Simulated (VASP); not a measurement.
In: single point with PBE+D3(BJ)

In:

```
CELL_PARAMETERS angstrom
3.31629 0.00000 0.00000
-1.65814 2.87199 0.00000
0.00000 0.00000 5.55044
ATOMIC_POSITIONS crystal
In 0.33333 0.66667 0.25000
In 0.66667 0.33333 0.75000
```

This cell differs from its parent crystal: uniaxial strain along c: +1.5 %, then relaxed in part.

```yaml
Program: VASP 6.6.1
Task: single point
Functional: PBE
Dispersion: D3(BJ)
Potentials_or_basis: VASP PAW PBE potentials, release 64 (In_d)
Cutoff: 520 eV
k_mesh: 15 × 15 × 8
Occupations: gaussian, width 0.1 eV
Spin: no spin polarisation
```

| Quantity | Value |
| --- | --- |
| Pressure | -0.3 GPa |
| Band gap on the k mesh | zero (bands 13 and 14 overlap by 6.03 eV) |
| Dispersion energy per atom | -0.335 eV |

Stress tensor (GPa, compression positive):
```
-0.04  0.00  0.00
 0.00 -0.04  0.00
 0.00  0.00 -0.91
```

Levels at points of the mesh, in eV from the Fermi level:
```csv
k point,band 9,band 10,band 11,band 12,band 13,band 14,band 15,band 16,band 17,band 18
"(0.00, 0.00, 0.00)",-14.34,-14.34,-9.49,-4.59,-3.43,8.58,8.58,9.98,10.36,10.36
"(0.00, 0.00, 0.50)",-14.40,-14.40,-8.16,-8.16,2.71,2.71,9.55,9.55,9.55,9.55
```

Wall time 2.1 min on 1 thread of AMD EPYC 9R45 96-Core Processor (Zen 5), on a shared host, peak memory 0.23 GiB.

Caveat: the cell differs from its parent crystal (uniaxial strain along c: +1.5 %, then relaxed in part); spin-orbit coupling is left out, which moves the levels of the heavy elements.
